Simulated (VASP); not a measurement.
# HgTe in VASP: single point with PBE

Aim: the single point of HgTe with PBE.

Everything below comes from runs of VASP 6.6.1. Logs are shortened: lines on timing, memory, paths and dates and some standing lists are left out, and cuts for length are marked.

## 1. The cell of the first run

The cell holds a slab with vacuum, 6 atoms: a = 4.559 Å, b = 4.559 Å, c = 23.375 Å, α = 90.00°, β = 90.00°, γ = 120.00°.

## 2. Single point, PBE

Contents of INCAR:

```
SYSTEM = HgTe
ALGO = Normal ; DIPOL = 0.5 0.5 0.500
EDIFF = 1E-6 ; ENCUT = 400
GGA = PE ; GGA_COMPAT = .FALSE.
IDIPOL = 3 ; ISIF = 2
ISMEAR = -1 ; LASPH = .TRUE.
LCHARG = .TRUE. ; LDIPOL = .TRUE.
LELF = .TRUE. ; LREAL = .FALSE.
LVACPOTAV = .TRUE. ; LVHAR = .TRUE.
LWAVE = .FALSE. ; NBANDS = 36
NELM = 120 ; NELMDL = -8
PREC = Accurate ; SIGMA = 0.05
```

Contents of KPOINTS:

```
k-points
0
G
  7 7 1
  0 0 0
```

Contents of POSCAR:

```
HgTe
1.0
    4.5587174183      0.0000000000      0.0000000000
   -2.2793587092      3.9479650929      0.0000000000
    0.0000000000      0.0000000000     23.3748986673
Te Hg
3 3
Direct
    0.0000000000      0.0000000000      0.3208570059
    0.3333333333      0.6666666667      0.4800952229
    0.6666666667      0.3333333333      0.6393334398
    0.3333333333      0.6666666667      0.3606665602
    0.6666666667      0.3333333333      0.5199047771
    0.0000000000      0.0000000000      0.6791429941
```

Potentials or basis: VASP PAW PBE potentials, release 64 (Te, Hg).

On the command line:

```sh
cat potpaw_PBE.64/Te/POTCAR potpaw_PBE.64/Hg/POTCAR > POTCAR
mpirun -np 1 vasp_std > vasp.out
```

OUTCAR:

```text
SYSTEM = HgTe
   EDIFF = 1E-6
   ENCUT = 400
   GGA = PE
   ISIF = 2
   ISMEAR = -1
   LASPH = .TRUE.
   LREAL = .FALSE.
   NELM = 120
   NELMDL = -8
   PREC = Accurate

 ion  position               nearest neighbor table
   1  0.000  0.000  0.321-   4 2.79   4 2.79   4 2.79
   2  0.333  0.667  0.480-   5 2.79   5 2.79   4 2.79   5 2.79
   3  0.667  0.333  0.639-   5 2.79   6 2.79   6 2.79   6 2.79
   4  0.333  0.667  0.361-   2 2.79   1 2.79   1 2.79   1 2.79
   5  0.667  0.333  0.520-   2 2.79   2 2.79   3 2.79   2 2.79
   6  0.000  0.000  0.679-   3 2.79   3 2.79   3 2.79

  LATTYP: Found a hexagonal cell.
 ALAT       =     4.5587174183
 C/A-ratio  =     5.1275164750

  Lattice vectors:

 A1 = (   4.5587174183,   0.0000000000,   0.0000000000)
 A2 = (  -2.2793587092,   3.9479650929,   0.0000000000)
 A3 = (   0.0000000000,   0.0000000000,  23.3748986673)

Analysis of symmetry for initial positions (statically):
=====================================================================
 Subroutine PRICEL returns:
 Original cell was already a primitive cell.

 Routine SETGRP: Setting up the symmetry group for a
 hexagonal supercell.

 Subroutine GETGRP returns: Found  6 space group operations
 (whereof  6 operations were pure point group operations)
 out of a pool of 24 trial point group operations.

The static configuration has the point symmetry C_3v.

Analysis of symmetry for dynamics (positions and initial velocities):
=====================================================================
 Subroutine PRICEL returns:
 Original cell was already a primitive cell.

 Routine SETGRP: Setting up the symmetry group for a
 hexagonal supercell.

 Subroutine GETGRP returns: Found  6 space group operations
 (whereof  6 operations were pure point group operations)
 out of a pool of 24 trial point group operations.

The dynamic configuration has the point symmetry C_3v.

 Subroutine INISYM returns: Found  6 space group operations
 (whereof  6 operations are pure point group operations),
 and found     1 'primitive' translations

----------------------------------------------------------------------------------------

                                     Primitive cell

  volume of cell :     420.6934

  direct lattice vectors                    reciprocal lattice vectors
     4.558717418  0.000000000  0.000000000     0.219359945  0.126647523  0.000000000
    -2.279358709  3.947965093  0.000000000     0.000000000  0.253295046  0.000000000
     0.000000000  0.000000000 23.374898667     0.000000000  0.000000000  0.042780934

  length of vectors
     4.558717418  4.558717418 23.374898667     0.253295046  0.253295046  0.042780934

  position of ions in fractional coordinates (direct lattice)
     0.000000000  0.000000000  0.320857006
     0.333333333  0.666666667  0.480095223
     0.666666667  0.333333333  0.639333440
     0.333333333  0.666666667  0.360666560
     0.666666667  0.333333333  0.519904777
     0.000000000  0.000000000  0.679142994

  ion indices of the primitive-cell ions
   primitive index   ion index
                 1           1
                 2           2
                 3           3
                 4           4
                 5           5
                 6           6

----------------------------------------------------------------------------------------

 KPOINTS: k-points

Automatic generation of k-mesh.
 Grid dimensions read from file:
 generate k-points for:    7    7    1

 Generating k-lattice:

  Cartesian coordinates                     Fractional coordinates (reciprocal lattice)
     0.031337135  0.018092503  0.000000000     0.142857143  0.000000000  0.000000000
     0.000000000  0.036185007  0.000000000     0.000000000  0.142857143  0.000000000
     0.000000000  0.000000000  0.042780934     0.000000000  0.000000000  1.000000000

  Length of vectors
     0.036185007  0.036185007  0.042780934

  Shift w.r.t. Gamma in fractional coordinates (k-lattice)
     0.000000000  0.000000000  0.000000000

 Subroutine IBZKPT returns following result:
 ===========================================

 Found      8 irreducible k-points:

 Following reciprocal coordinates:
            Coordinates               Weight
  0.000000  0.000000  0.000000      1.000000
  0.142857  0.000000  0.000000      6.000000
  0.285714  0.000000  0.000000      6.000000
  0.428571  0.000000  0.000000      6.000000
  0.142857  0.142857  0.000000      6.000000
  0.285714  0.142857  0.000000     12.000000
  0.428571  0.142857  0.000000      6.000000
  0.285714  0.285714  0.000000      6.000000
   k-points           NKPTS =      8   k-points in BZ     NKDIM =      8   number of bands    NBANDS=     36
   number of dos      NEDOS =    301   number of ions     NIONS =      6
   total plane-waves  NPLWV = 144000
   dimension x,y,z NGX =    30 NGY =   30 NGZ =  160
   dimension x,y,z NGXF=    60 NGYF=   60 NGZF=  320
   ions per type =               3   3
   NGX,Y,Z   is equivalent  to a cutoff of  10.94, 10.94, 11.38 a.u.
   NGXF,Y,Z  is equivalent  to a cutoff of  21.88, 21.88, 22.76 a.u.
 SYSTEM =  HgTe
   PREC   = accura    normal or accurate (medium, high low for compatibility)
   ISTART =      0    job   : 0-new  1-cont  2-samecut
   ICHARG =      2    charge: 1-file 2-atom 10-const
   ISPIN  =      1    spin polarized calculation?
   LNONCOLLINEAR =      F non collinear calculations
   LSORBIT =      F    spin-orbit coupling
   LASPH  =      T    aspherical Exc in radial PAW
   ENCUT  =  400.0 eV  29.40 Ry    5.42 a.u.   7.43  7.43 38.12*2*pi/ulx,y,z
   NELM   =    120;   NELMIN=  2; NELMDL= -8     # of ELM steps
   EDIFF  = 0.1E-05   stopping-criterion for ELM
   LREAL  =      F    real-space projection
   EDIFFG = 0.1E-04   stopping-criterion for IOM
   NSW    =      0    number of steps for IOM
   IBRION =     -1    ionic relax: 0-MD 1-quasi-New 2-CG
   NFREE  =      0    steps in history (QN), initial steepest desc. (CG)
   ISIF   =      2    stress and relaxation
   ISYM   =      2    0-nonsym 1-usesym 2-fastsym
   POTIM  = 0.5000    time-step for ionic-motion
   TEBEG  =    0.0;   TEEND  =   0.0 temperature during run
   PSTRESS=    0.0 pullay stress
   NELECT =      54.0000    total number of electrons
   NUPDOWN=      -1.0000    fix difference up-down
   EMIN   =  10.00;   EMAX   =-10.00  energy-range for DOS
   EFERMI =   0.00;   METHOD = LEGACY
   ISMEAR =    -1;   SIGMA  =   0.05  broadening in eV -4-tet -1-fermi 0-gaus
   EFERMI_NEDOS =   21; number of points for ismear=-14 and -15
   IALGO  =     38    algorithm
   IMIX   =      4    mixing-type and parameters
     AMIX     =   0.40;   BMIX     =  1.00
     AMIX_MAG =   1.60;   BMIX_MAG =  1.00
  volume/ion in A,a.u.               =      70.12       473.16
  Fermi-wavevector in a.u.,A,eV,Ry     =   0.825818  1.560569  9.278831  0.681975
  Thomas-Fermi vector in A             =   1.937742
   LORBIT       =      0    0 simple, 1 ext, 2 COOP (PROOUT), +10 PAW based schemes
   GGA     = PE    functional components
   LHFCALC =     F    Hartree Fock is set to
   AEXX    =    0.0000 exact exchange contribution
   IVDW    =     0    specifies the selected vdW correction
   LEPSILON=     F    determine dielectric tensor
   LRPA    =     F    only Hartree local field effects (RPA)
 non-spin polarized calculation
  energy-cutoff  :      400.00
  volume of cell :      420.69
 maximum number of plane-waves:      7693
 NGX is ok and might be reduce to    30

 dipolmoment           0.000000      0.000000      0.005335 electrons x Angstroem

 number of electron      54.0000009 magnetization

 dipolmoment           0.000000      0.000000     -0.208026 electrons x Angstroem

 Free energy of the ion-electron system (eV)
  ---------------------------------------------------
  ext. energy  EPLUGINS =         0.00000000
  ---------------------------------------------------
  free energy    TOTEN  =        -9.84124223 eV

  energy without entropy =       -9.81877356  energy(sigma->0) =       -9.83000790

 E-fermi :  -0.7091     XC(G=0):  -4.7325

 val. band max:       -0.7506676365   @ k =   0.0000   0.0000   0.0000
 cond. band min:      -0.6811964252   @ k =   0.4286   0.0000   0.0000
 fundamental gap:      0.0694712113
 Fermi energy:        -0.7091239141

 k-point     1 :       0.0000    0.0000    0.0000
  band No.  band energies     occupation
      1     -13.3188      2.00000
      2     -12.6975      2.00000
      3     -11.6063      2.00000
      4      -8.7284      2.00000
      5      -8.7284      2.00000
      6      -8.5383      2.00000
[... 28 lines left out ...]
     35       3.7705      0.00000
     36       3.7705      0.00000

 k-point     2 :       0.1429    0.0000    0.0000
  band No.  band energies     occupation
      1     -13.2437      2.00000
      2     -12.6280      2.00000
      3     -11.5316      2.00000
      4      -8.7020      2.00000
      5      -8.6931      2.00000
      6      -8.5149      2.00000
[... 28 lines left out ...]
     35       3.5778      0.00000
     36       3.9015      0.00000

 k-point     3 :       0.2857    0.0000    0.0000
  band No.  band energies     occupation
      1     -13.0667      2.00000
      2     -12.4661      2.00000
      3     -11.3571      2.00000
      4      -8.6176      2.00000
      5      -8.6149      2.00000
      6      -8.4444      2.00000
[... 28 lines left out ...]
     35       4.1441      0.00000
     36       4.1793      0.00000

 k-point     4 :       0.4286    0.0000    0.0000
  band No.  band energies     occupation
      1     -12.9157      2.00000
      2     -12.3303      2.00000
      3     -11.2105      2.00000
      4      -8.5565      2.00000
      5      -8.5557      2.00000
      6      -8.3436      2.00000
[... 28 lines left out ...]
     35       4.3417      0.00000
     36       4.6994      0.00000

 k-point     5 :       0.1429    0.1429    0.0000
  band No.  band energies     occupation
      1     -13.1172      2.00000
      2     -12.5120      2.00000
      3     -11.4066      2.00000
      4      -8.6471      2.00000
      5      -8.6260      2.00000
      6      -8.4769      2.00000
[... 28 lines left out ...]
     35       3.5792      0.00000
     36       4.2849      0.00000

 k-point     6 :       0.2857    0.1429    0.0000
  band No.  band energies     occupation
      1     -12.9509      2.00000
      2     -12.3617      2.00000
      3     -11.2443      2.00000
      4      -8.5835      2.00000
      5      -8.5174      2.00000
      6      -8.3994      2.00000
[... 28 lines left out ...]
     35       4.1425      0.00000
     36       4.3808      0.00000

 k-point     7 :       0.4286    0.1429    0.0000
  band No.  band energies     occupation
      1     -12.8737      2.00000
      2     -12.2928      2.00000
      3     -11.1699      2.00000
      4      -8.5512      2.00000
      5      -8.5021      2.00000
      6      -8.3252      2.00000
[... 28 lines left out ...]
     35       4.3583      0.00000
     36       4.6506      0.00000

 k-point     8 :       0.2857    0.2857    0.0000
  band No.  band energies     occupation
      1     -12.8558      2.00000
      2     -12.2768      2.00000
      3     -11.1525      2.00000
      4      -8.5516      2.00000
      5      -8.4350      2.00000
      6      -8.3382      2.00000
[... 28 lines left out ...]
     35       4.2343      0.00000
     36       4.9059      0.00000

------------------------ aborting loop because EDIFF is reached ----------------------------------------

  FORCE on cell =-STRESS in cart. coord.  units (eV):
  Direction    XX          YY          ZZ          XY          YZ          ZX
  --------------------------------------------------------------------------------------
  -------------------------------------------------------------------------------------
  Total        3.9522751      3.9522751      4.5714553     -0.0000000      0.0000000      0.0000000
  in kB       15.0519245     15.0519245     17.4100230     -0.0000000      0.0000000      0.0000000
  external PRESSURE =      15.8379573 kB  Pullay stress =       0.0000000 kB

 VOLUME and BASIS-vectors are now :
 -----------------------------------------------------------------------------
  energy-cutoff  :      400.00
  volume of cell :      420.69
      direct lattice vectors                 reciprocal lattice vectors
     4.558717418  0.000000000  0.000000000     0.219359945  0.126647523  0.000000000
    -2.279358709  3.947965093  0.000000000     0.000000000  0.253295046  0.000000000
     0.000000000  0.000000000 23.374898667     0.000000000  0.000000000  0.042780934

 POSITION                                       TOTAL-FORCE (eV/Angst)
 -----------------------------------------------------------------------------------
      0.00000      0.00000      7.50000         0.000000      0.000000     -0.240342
     -0.00000      2.63198     11.22218         0.000000     -0.000000      0.462757
      2.27936      1.31599     14.94435        -0.000000      0.000000      0.879224
     -0.00000      2.63198      8.43054        -0.000000      0.000000     -0.532365
      2.27936      1.31599     12.15272        -0.000000      0.000000     -0.442134
      0.00000      0.00000     15.87490         0.000000     -0.000000     -0.127141
 -----------------------------------------------------------------------------------
    total drift:                               -0.000000      0.000000     -0.000031

  FREE ENERGIE OF THE ION-ELECTRON SYSTEM (eV)
  ---------------------------------------------------
  free  energy   TOTEN  =        -9.8412422284 eV

  energy  without entropy=       -9.8187735641  energy(sigma->0) =       -9.83000790

 vacuum level on the upper side and lower side of the slab         2.685         4.783
```

It took 5.9 min on 1 thread of Intel Xeon 8481C, shared host; peak memory 0.38 GiB.

Results:

```
Free energy            : -9.8412 eV
Largest force          : 0.879 eV/Å
Band gap on the k mesh : zero (bands 27 and 28 overlap by 0.18 eV)
```

Forces on the atoms (eV/Å):
```
Te   0.000  0.000 -0.240
Te   0.000  0.000  0.463
Te   0.000  0.000  0.879
Hg   0.000  0.000 -0.532
Hg   0.000  0.000 -0.442
Hg   0.000  0.000 -0.127
```

Caveat: spin-orbit coupling is left out, which moves the levels of the heavy elements.

The gap in the log of VASP goes by the Fermi energy; the results here count the filled bands.